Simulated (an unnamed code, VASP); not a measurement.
One calculation of Ti3GePt, two programs

```xyz
5
Lattice="4.2445 0.0000 0.0000 -2.1222 3.6758 0.0000 0.0000 0.0000 4.8947" Properties=species:S:1:pos:R:3 pbc="T T T"
Ti    2.1222    0.0000    2.4474
Ti   -1.0611    1.8379    2.4474
Ti    1.0611    1.8379    2.4474
Ge    0.0000    0.0000    2.4474
Pt    0.0000    0.0000    0.0000
```

Alike in both runs: task relaxation of cell and atoms; functional PBE; k mesh 6 × 6 × 4; occupations gaussian, width 0.1 eV; no spin polarisation.

|  | VASP | unnamed code |
| --- | --- | --- |
| version | VASP 6.6.1 | unnamed code |
| potentials or method | VASP PAW PBE potentials, release 64 (Ti_sv, Ge_d, Pt), cutoff 600 eV | scalar-relativistic, plane waves, PAW |
| valence electrons in the cell | 60 | 68 |

|  | VASP | unnamed code | unnamed code less VASP |
| --- | --- | --- | --- |
| gap on the k mesh at the Fermi level, each at its own relaxed structure (eV) | none | none | - |
| relaxed volume (Å³/atom) | 21.74 | 21.79 | +0.042 |
| relaxed length of the cell vector where the two differ most in proportion (Å) | 5.246 | 5.252 | +0.0063 |

A gap of «none» marks a metal or a gap that the smearing closes. VASP's potentials hold 60 valence electrons a cell and the unnamed code's 68, so a difference there can come from the potentials and not from the codes.

Neither program's run includes spin-orbit coupling. Noted on VASP's run: the volume moved by over 15 %.

Time and hardware:

- unnamed code: 54 s of wall time on 1 thread of an Intel Xeon Platinum 8488C (Sapphire Rapids), started by `dft run input.yaml --threads 1 --pin off --max-ram 2560MiB --backend cpu --events-out ev --progress --plain --runs-dir out`.

Each run was timed once on a host shared with other jobs, which can slow it. The unnamed code's time covers its whole relaxation, of 13 steps. The unnamed code was a development build. These times show the scale of the cost.
